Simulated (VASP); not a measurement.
# ScGeH (P6_3/mmc) in VASP: notebook, part 2 of 2

VASP 6.6.1. The steps go on from the part before.

### Step 4. Single point, PBE

This run uses another cell than the first one, of 14.33 Å³/atom.

INCAR reads:

```
SYSTEM = ScGeH
ALGO     = Normal         ! electronic algorithm
EDIFF    = 1E-6           ! SCF threshold, eV
ENCUT    = 520            ! plane-wave cutoff, eV
GGA      = PE             ! functional
ISIF     = 2              ! what is computed and relaxed
ISMEAR   = 0              ! smearing method
LASPH    = .TRUE.         ! aspherical terms in the spheres
LCHARG   = .TRUE.         ! write CHGCAR
LELF     = .TRUE.         ! ELF
LREAL    = .FALSE.        ! projectors in reciprocal space
LVHAR    = .TRUE.       
LWAVE    = .FALSE.        ! write WAVECAR
NBANDS   = 35             ! bands
NELM     = 100            ! most SCF steps
PREC     = Accurate       ! precision mode
SIGMA    = 0.1            ! smearing width, eV
```

KPOINTS reads:

```
k-points
0
G
  6 6 4
  0 0 0
```

POSCAR reads:

```
ScGeH
1.0
    3.8062233200      0.0000000000      0.0000000000
   -1.9031116600      3.2962860900      0.0000000000
    0.0000000000      0.0000000000      6.8511525400
Sc Ge H
2 2 2
Direct
    0.0000000000      0.0000000000      0.5000000000
    0.0000000000      0.0000000000      0.0000000000
    0.6666666700      0.3333333300      0.2500000000
    0.3333333300      0.6666666700      0.7500000000
    0.3333333300      0.6666666700      0.2500000000
    0.6666666700      0.3333333300      0.7500000000
```

Potentials or basis: VASP PAW PBE potentials, release 64 (Sc_sv, Ge_d, H).

Started as:

```
$ cat potpaw_PBE.64/Sc_sv/POTCAR potpaw_PBE.64/Ge_d/POTCAR potpaw_PBE.64/H/POTCAR > POTCAR
$ mpirun -np 1 vasp_std > vasp.out
```

OUTCAR:

```text
SYSTEM = ScGeH
   EDIFF = 1E-6
   ENCUT = 520
   GGA = PE
   ISIF = 2
   ISMEAR = 0
   LASPH = .TRUE.
   LREAL = .FALSE.
   NELM = 100
   PREC = Accurate

 ion  position               nearest neighbor table
   1  0.000  0.000  0.500-   3 2.79   4 2.79   3 2.79   4 2.79   3 2.79   4 2.79   2 3.43   2 3.43

   2  0.000  0.000  0.000-   3 2.79   4 2.79   3 2.79   4 2.79   3 2.79   4 2.79   1 3.43   1 3.43

   3  0.667  0.333  0.250-   1 2.79   2 2.79   1 2.79   2 2.79   1 2.79   2 2.79
   4  0.333  0.667  0.750-   1 2.79   2 2.79   1 2.79   2 2.79   1 2.79   2 2.79
   5  0.333  0.667  0.250-
   6  0.667  0.333  0.750-

  LATTYP: Found a hexagonal cell.
 ALAT       =     3.8062233200
 C/A-ratio  =     1.7999870118

  Lattice vectors:

 A1 = (   3.8062233200,   0.0000000000,   0.0000000000)
 A2 = (  -1.9031116600,   3.2962860900,   0.0000000000)
 A3 = (   0.0000000000,   0.0000000000,   6.8511525400)

[... 176 lines left out ...]
  free energy    TOTEN  =       -28.97735985 eV

  energy without entropy =      -28.96964062  energy(sigma->0) =      -28.97350023

 E-fermi :   5.2753     XC(G=0): -10.8223

 val. band max:        5.2652947916   @ k =   0.0000   0.0000   0.0000
 cond. band min:       5.2982846562   @ k =   0.1667   0.0000   0.0000
 fundamental gap:      0.0329898646
 Fermi energy:         5.2752726359

 k-point     1 :       0.0000    0.0000    0.0000
  band No.  band energies     occupation
      1     -44.2558      2.00000
      2     -44.2438      2.00000
      3     -22.9565      2.00000
      4     -22.8994      2.00000
      5     -22.8994      2.00000
      6     -22.8845      2.00000
[... 787 lines left out ...]
     34       8.5802      0.00000
     35       8.6958      0.00000

------------------------ aborting loop because EDIFF is reached ----------------------------------------

  FORCE on cell =-STRESS in cart. coord.  units (eV):
  Direction    XX          YY          ZZ          XY          YZ          ZX
  --------------------------------------------------------------------------------------
  -------------------------------------------------------------------------------------
  Total       -0.3306564     -0.3306565      1.8269630      0.0000000     -0.0000000      0.0000000
  in kB       -6.1631790     -6.1631790     34.0531682      0.0000000     -0.0000000      0.0000000
  external PRESSURE =       7.2422701 kB  Pullay stress =       0.0000000 kB

 VOLUME and BASIS-vectors are now :
 -----------------------------------------------------------------------------
  energy-cutoff  :      520.00
  volume of cell :       85.96
      direct lattice vectors                 reciprocal lattice vectors
     3.806223320  0.000000000  0.000000000     0.262727622  0.151685863  0.000000000
    -1.903111660  3.296286090  0.000000000     0.000000000  0.303371726  0.000000000
     0.000000000  0.000000000  6.851152540     0.000000000  0.000000000  0.145960843

 POSITION                                       TOTAL-FORCE (eV/Angst)
 -----------------------------------------------------------------------------------
      0.00000      0.00000      3.42558         0.000000      0.000000     -0.000000
      0.00000      0.00000      0.00000         0.000000      0.000000     -0.000000
      1.90311      1.09876      1.71279         0.000000      0.000000     -0.000000
     -0.00000      2.19752      5.13836        -0.000000      0.000000     -0.000000
     -0.00000      2.19752      1.71279         0.000000     -0.000000     -0.000000
      1.90311      1.09876      5.13836        -0.000000      0.000000      0.000000
 -----------------------------------------------------------------------------------
    total drift:                                0.000000     -0.000000      0.000000

  FREE ENERGIE OF THE ION-ELECTRON SYSTEM (eV)
  ---------------------------------------------------
  free  energy   TOTEN  =       -28.9773598473 eV

  energy  without entropy=      -28.9696406170  energy(sigma->0) =      -28.97350023
```

OSZICAR:

```text
N       E                     dE             d eps       ncg     rms          rms(c)
DAV:   1     0.651523439078E+03    0.65152E+03   -0.23714E+04  1641   0.318E+03
DAV:   2     0.665166452452E+02   -0.58501E+03   -0.57096E+03  1502   0.854E+02
DAV:   3    -0.251897320996E+02   -0.91706E+02   -0.89709E+02  1929   0.245E+02
DAV:   4    -0.318102643630E+02   -0.66205E+01   -0.64502E+01  2004   0.678E+01
DAV:   5    -0.321275140849E+02   -0.31725E+00   -0.31621E+00  2284   0.164E+01    0.108E+01
DAV:   6    -0.289848780761E+02    0.31426E+01   -0.94990E+00  2271   0.418E+01    0.317E+00
DAV:   7    -0.289958570914E+02   -0.10979E-01   -0.11962E+00  2081   0.104E+01    0.178E+00
DAV:   8    -0.289928132090E+02    0.30439E-02   -0.22287E-01  2061   0.474E+00    0.918E-01
DAV:   9    -0.289778724421E+02    0.14941E-01   -0.10849E-01  2134   0.273E+00    0.190E-01
DAV:  10    -0.289774800813E+02    0.39236E-03   -0.93492E-03  2185   0.962E-01    0.121E-01
DAV:  11    -0.289773599121E+02    0.12017E-03   -0.95865E-04  2084   0.298E-01    0.199E-02
DAV:  12    -0.289773643056E+02   -0.43935E-05   -0.12838E-04  2246   0.865E-02    0.156E-02
DAV:  13    -0.289773597377E+02    0.45679E-05   -0.31251E-05  1915   0.422E-02    0.456E-03
DAV:  14    -0.289773598473E+02   -0.10963E-06   -0.39545E-06  1635   0.176E-02
   1 F= -.28977360E+02 E0= -.28973500E+02  d E =-.771923E-02
```

stdout:

```text
POSCAR found type information on POSCAR ScGeH
 POSCAR found :  3 types and       6 ions
 scaLAPACK will be used
 LDA part: xc-table for (Slater+PW92), standard interpolation
 POSCAR, INCAR and KPOINTS ok, starting setup
 FFT: planning ... GRIDC
 FFT: planning ... GRID_SOFT
 FFT: planning ... GRID
 WAVECAR not read
 entering main loop
```

It took 33 s on 1 thread of Intel Xeon 6975P-C (Granite Rapids), shared host; peak memory 0.22 GiB.

What came out:

| Property | Result |
| --- | --- |
| Free energy | -28.9774 eV |
| Pressure | 0.7 GPa |
| Band gap on the k mesh | zero (bands 26 and 27 overlap by 1.15 eV) |

Stress tensor (GPa, compression positive):
```
-0.62  0.00  0.00
 0.00 -0.62  0.00
 0.00  0.00  3.41
```

Levels at points of the mesh, in eV from the Fermi level:
| k point | band 22 | band 23 | band 24 | band 25 | band 26 | band 27 | band 28 | band 29 | band 30 | band 31 |
| --- | --- | --- | --- | --- | --- | --- | --- | --- | --- | --- |
| (0.00, 0.00, 0.00) | -0.88 | -0.88 | -0.23 | -0.01 | 0.89 | 1.12 | 1.12 | 1.27 | 1.27 | 1.52 |
| (0.50, 0.00, 0.00) | -5.00 | -2.04 | -1.61 | -1.31 | -0.95 | 0.06 | 1.07 | 2.22 | 2.24 | 2.60 |
| (0.00, 0.00, 0.50) | -2.49 | -0.17 | -0.17 | -0.17 | -0.17 | 0.38 | 0.38 | 1.63 | 1.63 | 1.63 |
| (0.50, 0.00, 0.50) | -5.94 | -1.33 | -1.33 | -0.78 | -0.78 | 0.12 | 0.12 | 1.87 | 1.87 | 2.70 |

### Step 5. Summary

| task | cell | k mesh | cutoff (eV) | gap on the mesh (eV) | pressure (GPa) |
| --- | --- | --- | --- | --- | --- |
| single point | a = 3.756, b = 3.756, c = 7.092 Å, angles 90.0, 90.0, 120.0°, 6 atoms | 12 × 12 × 6 | 520 | none | 0.1 |
| relaxation of cell and atoms | relaxed from a = 3.806, b = 3.806, c = 6.851 Å, angles 90.0, 90.0, 120.0°, 6 atoms | 12 × 12 × 6 | 600 | none | 0.0 |
| single point | a = 3.806, b = 3.806, c = 6.851 Å, angles 90.0, 90.0, 120.0°, 6 atoms | 6 × 6 × 4 | 520 | none | 0.7 |

Alike in all rows: level PBE; potentials or basis VASP PAW PBE potentials, release 64 (Sc_sv, Ge_d, H); no spin polarisation; smearing gaussian 0.1 eV.

Absolute energies hang on the potentials; compare differences alone.

The gap in the log of VASP goes by the Fermi energy; the results here count the filled bands.